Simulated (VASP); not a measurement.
HfS2: single point with PBE+D3(BJ)

HfS2, a slab with vacuum:

```
Hf S
1.0
     3.69100    0.00000    0.00000
    -1.84550    3.19650    0.00000
     0.00000    0.00000   32.00000
Hf S
1 2
Direct
  0.00000 0.00000 0.50000
  0.33333 0.66667 0.54784
  0.66667 0.33333 0.45216
```

| Property | Result |
| --- | --- |
| Program | VASP 6.6.1 |
| Task | single point |
| Functional | PBE |
| Dispersion | D3(BJ) |
| Potentials or basis | VASP PAW PBE potentials, release 64 (Hf_pv, S) |
| Cutoff | 400 eV |
| k mesh | 9 × 9 × 1 |
| Occupations | gaussian, width 0.02 eV |
| Spin | no spin polarisation |

The largest force is 1.230 eV/Å. The band gap on the k mesh is 1.18 eV, indirect (least direct gap 2.05 eV) and the dispersion energy per atom is -0.215 eV.

Forces in eV/Å, atoms in the order of the input:
```
Hf   0.000  0.000  0.000
S    0.000  0.000 -1.230
S    0.000  0.000  1.230
```

Levels at points of the mesh, in eV from the valence-band top:
```tsv
k point	band 8	band 9	band 10	band 11	band 12	band 13	band 14	band 15
(0.00, 0.00, 0.00)	-2.24	-0.89	0.00	0.00	2.05	2.05	2.52	5.03
```

It took 92 s on 1 thread of Intel Xeon 6975P-C (shared host), peak memory 0.34 GiB.

Caveat: spin-orbit coupling is left out, which moves the levels of the heavy elements.
